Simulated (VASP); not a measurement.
**TaWSeS3 (an interface model): single point with PBEsol+D3(BJ)**

System: TaWSeS3 (an interface model).

```
S Ta W Se
1.0
     3.22778    0.00000    0.00000
    -1.61389    2.79534    0.00000
     0.00000    0.00000   24.52000
S Ta W Se
3 1 1 1
Direct
  0.66667 0.33333 0.31604
  0.66667 0.33333 0.44462
  0.33333 0.66667 0.55287
  0.33333 0.66667 0.38046
  0.00000 0.00000 0.61454
  0.33333 0.66667 0.68372
```

```yaml
Program: VASP 6.6.1
Task: single point
Functional: PBEsol
Dispersion: D3(BJ)
Potentials_or_basis: VASP PAW PBE potentials, release 64 (S, Ta_pv, W_sv, Se)
Cutoff: 400 eV
k_mesh: 12 × 12 × 1
Occupations: gaussian, width 0.04 eV
Spin: no spin polarisation
Dipole_correction: yes
Further_INCAR_settings: ALGO = Normal; EDIFF = 1e-06; NBANDS = 34; NELMDL = -8
```

| Item | Value |
| --- | --- |
| Largest force | 0.061 eV/Å |
| Band gap on the k mesh | zero (an odd number of electrons rules out a gap without spin polarisation) |
| Dispersion energy per atom | -0.336 eV |

Forces on the atoms (eV/Å):
```
S    0.000  0.000 -0.026
S    0.000  0.000  0.020
S    0.000  0.000 -0.021
Ta   0.000  0.000  0.000
W    0.000  0.000 -0.033
Se   0.000  0.000  0.061
```

Levels at points of the mesh, in eV from the Fermi level:
```
           k point  band 21  band 22  band 23  band 24  band 25  band 26  band 27  band 28
(0.00, 0.00, 0.00)    -1.48    -0.99    -0.99     0.03     1.29     2.74     2.74     3.06
(0.50, 0.00, 0.00)    -1.71    -1.27    -1.08    -0.92    -0.30     2.48     2.84     3.60
```

Wall time 4.9 min on 1 thread of Intel Xeon 8481C, on a shared host, peak memory 0.37 GiB.

Caveat: the PAW data sets were made with another functional, which shifts forces and pressure a little; spin-orbit coupling is left out, which moves the levels of the heavy elements; an odd number of electrons without spin polarisation forces a metal; a magnetic or distorted state may lie lower.
